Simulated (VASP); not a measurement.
# SnO2 (P4_2/mnm) in VASP: single point with LDA

Aim: the single point of SnO2 with LDA.

All numbers are computed with VASP 6.6.1; they aren't measurements. Logs are shortened: lines on timing, memory, paths and dates and some standing lists are left out, and cuts for length are marked.

### 1 The cell of the first run

The structure is tetragonal, space group P4_2/mnm (No. 136). Conventional cell: a = 4.720 Å, b = 4.720 Å, c = 3.189 Å, α = 90.00°, β = 90.00°, γ = 90.00°. Within 2.7 Å of Sn (site symmetry mmm) lie 6 O at 2.04 to 2.05 Å. Within 2.7 Å of O (site symmetry m2m) lie 3 Sn at 2.04 to 2.05 Å and 1 O at 2.59 Å.

### 2 Single point, LDA

File INCAR:

```
PREC = Accurate ; ENCUT = 600
EDIFF = 1E-6 ; ISMEAR = 0
SIGMA = 0.02 ; LREAL = F
LASPH = T ; NELM = 120
ALGO = Normal ; ISIF = 2
LWAVE = F ; LCHARG = F
NBANDS = 35 ; GGA_COMPAT = F
```

File KPOINTS:

```
Automatic mesh
0
Gamma
  6 6 8
```

File POSCAR:

```
SnO2
1.0
    4.7201607206      0.0000000000      0.0000000000
    0.0000000000      4.7201607206      0.0000000000
    0.0000000000      0.0000000000      3.1887079403
Sn O
2 4
Direct
    0.0000000000      0.0000000000      0.0000000000
    0.5000000000      0.5000000000      0.5000000000
    0.3060739818      0.3060739818      0.0000000000
    0.1939260182      0.8060739818      0.5000000000
    0.6939260182      0.6939260182      0.0000000000
    0.8060739818      0.1939260182      0.5000000000
```

Potentials or basis: VASP PAW LDA potentials, release 64 (Sn_d, O).

Run with:

```bash
$ cat potpaw_LDA.64/Sn_d/POTCAR potpaw_LDA.64/O/POTCAR > POTCAR
$ mpirun -np 1 vasp_std > vasp.out
```

OUTCAR:

```text
PREC = Accurate
   ENCUT = 600
   EDIFF = 1E-6
   ISMEAR = 0
   LREAL = F
   LASPH = T
   NELM = 120
   ISIF = 2

 ion  position               nearest neighbor table
   1  0.000  0.000  0.000-   3 2.04   5 2.04   4 2.05   6 2.05   4 2.05   6 2.05   2 3.70   2 3.70
                             2 3.70   2 3.70   2 3.70   2 3.70   2 3.70   2 3.70
   2  0.500  0.500  0.500-   4 2.04   6 2.04   5 2.05   3 2.05   3 2.05   5 2.05   1 3.70   1 3.70
                             1 3.70   1 3.70   1 3.70   1 3.70   1 3.70   1 3.70
   3  0.306  0.306  0.000-   1 2.04   2 2.05   2 2.05
   4  0.194  0.806  0.500-   2 2.04   1 2.05   1 2.05
   5  0.694  0.694  0.000-   1 2.04   2 2.05   2 2.05
   6  0.806  0.194  0.500-   2 2.04   1 2.05   1 2.05

  LATTYP: Found a simple tetragonal cell.
 ALAT       =     4.7201607206
 C/A-ratio  =     0.6755507130

  Lattice vectors:

 A1 = (   4.7201607206,   0.0000000000,   0.0000000000)
 A2 = (   0.0000000000,   4.7201607206,   0.0000000000)
 A3 = (   0.0000000000,   0.0000000000,   3.1887079403)

Analysis of symmetry for initial positions (statically):
=====================================================================
 Subroutine PRICEL returns:
 Original cell was already a primitive cell.

 Routine SETGRP: Setting up the symmetry group for a
 simple tetragonal supercell.

 Subroutine GETGRP returns: Found 16 space group operations
 (whereof  8 operations were pure point group operations)
 out of a pool of 16 trial point group operations.

The static configuration has the point symmetry D_2h.
 The point group associated with its full space group is D_4h.

Analysis of symmetry for dynamics (positions and initial velocities):
=====================================================================
 Subroutine PRICEL returns:
 Original cell was already a primitive cell.

 Routine SETGRP: Setting up the symmetry group for a
 simple tetragonal supercell.

 Subroutine GETGRP returns: Found 16 space group operations
 (whereof  8 operations were pure point group operations)
 out of a pool of 16 trial point group operations.

The dynamic configuration has the point symmetry D_2h.
 The point group associated with its full space group is D_4h.

 Subroutine INISYM returns: Found 16 space group operations
 (whereof  8 operations are pure point group operations),
 and found     1 'primitive' translations

----------------------------------------------------------------------------------------

                                     Primitive cell

  volume of cell :      71.0441

  direct lattice vectors                    reciprocal lattice vectors
     4.720160721  0.000000000  0.000000000     0.211857193  0.000000000  0.000000000
     0.000000000  4.720160721  0.000000000     0.000000000  0.211857193  0.000000000
     0.000000000  0.000000000  3.188707940     0.000000000  0.000000000  0.313606645

  length of vectors
     4.720160721  4.720160721  3.188707940     0.211857193  0.211857193  0.313606645

  position of ions in fractional coordinates (direct lattice)
     0.000000000  0.000000000  0.000000000
     0.500000000  0.500000000  0.500000000
     0.306073982  0.306073982  0.000000000
     0.193926018  0.806073982  0.500000000
     0.693926018  0.693926018  0.000000000
     0.806073982  0.193926018  0.500000000

  ion indices of the primitive-cell ions
   primitive index   ion index
                 1           1
                 2           2
                 3           3
                 4           4
                 5           5
                 6           6

----------------------------------------------------------------------------------------

 KPOINTS: Automatic mesh

Automatic generation of k-mesh.
 Grid dimensions read from file:
 generate k-points for:    6    6    8

 Generating k-lattice:

  Cartesian coordinates                     Fractional coordinates (reciprocal lattice)
     0.035309532  0.000000000  0.000000000     0.166666667  0.000000000  0.000000000
     0.000000000  0.035309532  0.000000000     0.000000000  0.166666667  0.000000000
     0.000000000  0.000000000  0.039200831     0.000000000  0.000000000  0.125000000

  Length of vectors
     0.035309532  0.035309532  0.039200831

  Shift w.r.t. Gamma in fractional coordinates (k-lattice)
     0.000000000  0.000000000  0.000000000

 Subroutine IBZKPT returns following result:
 ===========================================

 Found     50 irreducible k-points:

 Following reciprocal coordinates:
            Coordinates               Weight
  0.000000  0.000000  0.000000      1.000000
  0.166667  0.000000  0.000000      4.000000
  0.333333  0.000000  0.000000      4.000000
  0.500000  0.000000  0.000000      2.000000
  0.166667  0.166667  0.000000      4.000000
  0.333333  0.166667  0.000000      8.000000
[... 16 lines left out ...]
  0.333333  0.000000  0.250000      8.000000
  0.500000  0.000000  0.250000      4.000000
 [... further k-points ...]
   k-points           NKPTS =     50   k-points in BZ     NKDIM =     50   number of bands    NBANDS=     35
   number of dos      NEDOS =    301   number of ions     NIONS =      6
   total plane-waves  NPLWV =  44800
   dimension x,y,z NGX =    40 NGY =   40 NGZ =   28
   dimension x,y,z NGXF=    80 NGYF=   80 NGZF=   56
   ions per type =               2   4
   NGX,Y,Z   is equivalent  to a cutoff of  14.09, 14.09, 14.60 a.u.
   NGXF,Y,Z  is equivalent  to a cutoff of  28.18, 28.18, 29.20 a.u.
 SYSTEM =  unknown system
   PREC   = accura    normal or accurate (medium, high low for compatibility)
   ISTART =      0    job   : 0-new  1-cont  2-samecut
   ICHARG =      2    charge: 1-file 2-atom 10-const
   ISPIN  =      1    spin polarized calculation?
   LNONCOLLINEAR =      F non collinear calculations
   LSORBIT =      F    spin-orbit coupling
   LASPH  =      T    aspherical Exc in radial PAW
   ENCUT  =  600.0 eV  44.10 Ry    6.64 a.u.   9.43  9.43  6.37*2*pi/ulx,y,z
   NELM   =    120;   NELMIN=  2; NELMDL= -5     # of ELM steps
   EDIFF  = 0.1E-05   stopping-criterion for ELM
   LREAL  =      F    real-space projection
   EDIFFG = 0.1E-04   stopping-criterion for IOM
   NSW    =      0    number of steps for IOM
   IBRION =     -1    ionic relax: 0-MD 1-quasi-New 2-CG
   NFREE  =      0    steps in history (QN), initial steepest desc. (CG)
   ISIF   =      2    stress and relaxation
   ISYM   =      2    0-nonsym 1-usesym 2-fastsym
   POTIM  = 0.5000    time-step for ionic-motion
   TEBEG  =    0.0;   TEEND  =   0.0 temperature during run
   PSTRESS=    0.0 pullay stress
   NELECT =      52.0000    total number of electrons
   NUPDOWN=      -1.0000    fix difference up-down
   EMIN   =  10.00;   EMAX   =-10.00  energy-range for DOS
   EFERMI =   0.00;   METHOD = LEGACY
   ISMEAR =     0;   SIGMA  =   0.02  broadening in eV -4-tet -1-fermi 0-gaus
   EFERMI_NEDOS =   21; number of points for ismear=-14 and -15
   IALGO  =     38    algorithm
   IMIX   =      4    mixing-type and parameters
     AMIX     =   0.40;   BMIX     =  1.00
     AMIX_MAG =   1.60;   BMIX_MAG =  1.00
  volume/ion in A,a.u.               =      11.84        79.90
  Fermi-wavevector in a.u.,A,eV,Ry     =   1.475366  2.788038 29.615877  2.176706
  Thomas-Fermi vector in A             =   2.590024
   LORBIT       =      0    0 simple, 1 ext, 2 COOP (PROOUT), +10 PAW based schemes
   GGA     = CA    functional components
   LHFCALC =     F    Hartree Fock is set to
   AEXX    =    0.0000 exact exchange contribution
   IVDW    =     0    specifies the selected vdW correction
   LEPSILON=     F    determine dielectric tensor
   LRPA    =     F    only Hartree local field effects (RPA)
 non-spin polarized calculation
 Gauss-broadening in eV      SIGMA  =   0.02
  energy-cutoff  :      600.00
  volume of cell :       71.04
 maximum number of plane-waves:      2401
 NGX is ok and might be reduce to    40

 number of electron      51.9999992 magnetization

 Free energy of the ion-electron system (eV)
  ---------------------------------------------------
  ext. energy  EPLUGINS =         0.00000000
  ---------------------------------------------------
  free energy    TOTEN  =       -42.28957338 eV

  energy without entropy =      -42.28957338  energy(sigma->0) =      -42.28957338

 E-fermi :   6.0387     XC(G=0): -11.8385

 val. band max:        5.9495258308   @ k =   0.0000   0.0000   0.0000
 cond. band min:       7.1642180271   @ k =   0.0000   0.0000   0.0000
 fundamental gap:      1.2146921963
 Fermi energy:         6.0387384163

 k-point     1 :       0.0000    0.0000    0.0000
  band No.  band energies     occupation
      1     -15.0696      2.00000
      2     -14.2864      2.00000
      3     -14.0087      2.00000
      4     -13.9897      2.00000
      5     -13.9897      2.00000
      6     -13.9118      2.00000
[... 27 lines left out ...]
     34      17.9368      0.00000
     35      18.3419      0.00000

 k-point     2 :       0.1667    0.0000    0.0000
  band No.  band energies     occupation
      1     -15.0266      2.00000
      2     -14.3354      2.00000
      3     -14.0084      2.00000
      4     -13.9876      2.00000
      5     -13.9875      2.00000
      6     -13.9474      2.00000
[... 27 lines left out ...]
     34      17.9209      0.00000
     35      18.2972      0.00000

 k-point     3 :       0.3333    0.0000    0.0000
  band No.  band energies     occupation
      1     -14.9016      2.00000
      2     -14.4951      2.00000
      3     -14.0073      2.00000
      4     -13.9901      2.00000
      5     -13.9834      2.00000
      6     -13.9832      2.00000
[... 27 lines left out ...]
     34      17.9750      0.00000
     35      18.2364      0.00000
[... 723 lines left out ...]
 k-point    23 :       0.3333    0.0000    0.2500
  band No.  band energies     occupation
      1     -14.7845      2.00000
      2     -14.6342      2.00000
      3     -14.2919      2.00000
      4     -14.0702      2.00000
      5     -13.8918      2.00000
      6     -13.8845      2.00000
[... 27 lines left out ...]
     34      17.9482      0.00000
     35      18.1846      0.00000

 k-point    24 :       0.5000    0.0000    0.2500
  band No.  band energies     occupation
      1     -14.7311      2.00000
      2     -14.7311      2.00000
      3     -14.1673      2.00000
      4     -14.1673      2.00000
      5     -13.8861      2.00000
      6     -13.8861      2.00000
[... 27 lines left out ...]
     34      18.1517      0.00000
     35      18.3378      0.00000

 [... further k-points ...]
[... 5 lines left out ...]
  --------------------------------------------------------------------------------------
  -------------------------------------------------------------------------------------
  Total        0.4478350      0.4478350      0.6892291      0.0000000      0.0000000      0.0000000
  in kB       10.0995102     10.0995102     15.5433952      0.0000000      0.0000000      0.0000000
  external PRESSURE =      11.9141385 kB  Pullay stress =       0.0000000 kB

 VOLUME and BASIS-vectors are now :
 -----------------------------------------------------------------------------
  energy-cutoff  :      600.00
  volume of cell :       71.04
      direct lattice vectors                 reciprocal lattice vectors
     4.720160721  0.000000000  0.000000000     0.211857193  0.000000000  0.000000000
     0.000000000  4.720160721  0.000000000     0.000000000  0.211857193  0.000000000
     0.000000000  0.000000000  3.188707940     0.000000000  0.000000000  0.313606645

 POSITION                                       TOTAL-FORCE (eV/Angst)
 -----------------------------------------------------------------------------------
      0.00000      0.00000      0.00000         0.000000      0.000000      0.000000
      2.36008      2.36008      1.59435         0.000000      0.000000      0.000000
      1.44472      1.44472      0.00000        -0.018628     -0.018628     -0.000000
      0.91536      3.80480      1.59435         0.018628     -0.018628     -0.000000
      3.27544      3.27544      0.00000         0.018628      0.018628      0.000000
      3.80480      0.91536      1.59435        -0.018628      0.018628      0.000000
 -----------------------------------------------------------------------------------
    total drift:                                0.000000     -0.000000     -0.000000

  FREE ENERGIE OF THE ION-ELECTRON SYSTEM (eV)
  ---------------------------------------------------
  free  energy   TOTEN  =       -42.2895733774 eV

  energy  without entropy=      -42.2895733774  energy(sigma->0) =      -42.28957338
```

It took 86 s on 1 thread of Intel Xeon (Emerald Rapids), shared host; peak memory 0.25 GiB.

Results:

| Quantity | Value |
| --- | --- |
| Free energy | -42.2896 eV |
| Pressure | 1.2 GPa |
| Largest force | 0.026 eV/Å |
| Band gap on the k mesh | 1.21 eV |

Forces on the atoms (eV/Å):
```
Sn   0.000  0.000  0.000
Sn   0.000  0.000  0.000
O   -0.019 -0.019  0.000
O    0.019 -0.019  0.000
O    0.019  0.019  0.000
O   -0.019  0.019  0.000
```

Stress tensor (GPa, compression positive):
```
1.01 0.00 0.00
0.00 1.01 0.00
0.00 0.00 1.55
```

Levels at points of the mesh, in eV from the valence-band top:
| k point | band 23 | band 24 | band 25 | band 26 | band 27 | band 28 | band 29 | band 30 |
| --- | --- | --- | --- | --- | --- | --- | --- | --- |
| (0.00, 0.00, 0.00) | -1.28 | -0.81 | -0.81 | 0.00 | 1.21 | 5.98 | 6.09 | 6.09 |
| (0.50, 0.00, 0.00) | -1.24 | -1.24 | -0.65 | -0.65 | 4.37 | 4.37 | 6.84 | 6.84 |
| (0.50, 0.50, 0.00) | -1.36 | -1.36 | -0.92 | -0.92 | 4.76 | 4.76 | 7.34 | 7.34 |
| (0.00, 0.00, 0.50) | -1.74 | -1.74 | -1.29 | -1.29 | 6.09 | 6.09 | 9.55 | 9.55 |
| (0.50, 0.00, 0.50) | -1.14 | -1.14 | -0.72 | -0.72 | 6.38 | 6.38 | 7.92 | 7.92 |
| (0.50, 0.50, 0.50) | -0.99 | -0.99 | -0.85 | -0.85 | 4.74 | 4.74 | 8.65 | 8.65 |

Caveat: spin-orbit coupling is left out, which moves the levels of the heavy elements.
